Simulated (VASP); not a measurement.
Here is a VASP 6.6.1 calculation.

File POSCAR:

```
SiC
1.0
    4.3562899640      0.0000000000      0.0000000000
    0.0000000000     -4.3562899640      0.0000000000
    0.0000000000      0.0000000000     -4.3562899640
Si C
4 4
Direct
   -0.0159039074     -0.0159039074     -0.0159039074
    0.5000000000      0.5000000000      0.0000000000
    0.5000000000      0.0000000000      0.5000000000
    0.0000000000      0.5000000000      0.5000000000
    0.7500000000      0.7500000000      0.7500000000
    0.2500000000      0.2500000000      0.7500000000
    0.2500000000      0.7500000000      0.2500000000
    0.7500000000      0.2500000000      0.2500000000
```

File INCAR.step1:

```
SYSTEM = SiC
PREC = Accurate
ENCUT = 520
ISMEAR = 0
SIGMA = 0.05
LREAL = .False.
LASPH = .True.
NELM = 80
NBANDS = 26
GGA = PE
ALGO = Normal
EDIFF = 1E-4
LWAVE = .True.
LCHARG = .False.
```

Contents of INCAR.step2:

```
SYSTEM = SiC
PREC = Accurate
ENCUT = 520
EDIFF = 1E-6
ISMEAR = 0
SIGMA = 0.05
LREAL = .False.
LASPH = .True.
NELM = 80
ALGO = Normal
ISIF = 2
LWAVE = .False.
LCHARG = .False.
METAGGA = R2SCAN
LMIXTAU = .True.
NBANDS = 26
ISTART = 1
```

Contents of KPOINTS:

```
regular mesh
0
Gamma
  6 6 6
  0 0 0
```

Potentials or basis: VASP PAW PBE potentials, release 64 (Si, C).

Command:

```console
$ cat potpaw_PBE.64/Si/POTCAR potpaw_PBE.64/C/POTCAR > POTCAR
$ cp INCAR.step1 INCAR
$ mpirun -np 1 vasp_std > vasp.out
$ cp INCAR.step2 INCAR
$ mpirun -np 1 vasp_std > vasp.out
```

(1) What does it give for the largest force?

(2) What does it give for the band gap on the k mesh?

(3) Estimate the pressure.

Results:

(1) 3.714 eV/Å.

(2) 1.45 eV.

(3) 0.4 GPa.

Caveat: the cell differs from its parent crystal (atom 1 (Si) moved +0.120 Å towards its neighbour atom 5 (C) at 1.886 Å); the PAW data sets were made with another functional, which shifts forces and pressure a little.

Run time: the r2SCAN single point behind this (8 atoms in its input) took 60 s of wall time on one MPI rank of Intel Xeon 6975P-C (Granite Rapids). The host was shared with other jobs, which can slow a run.
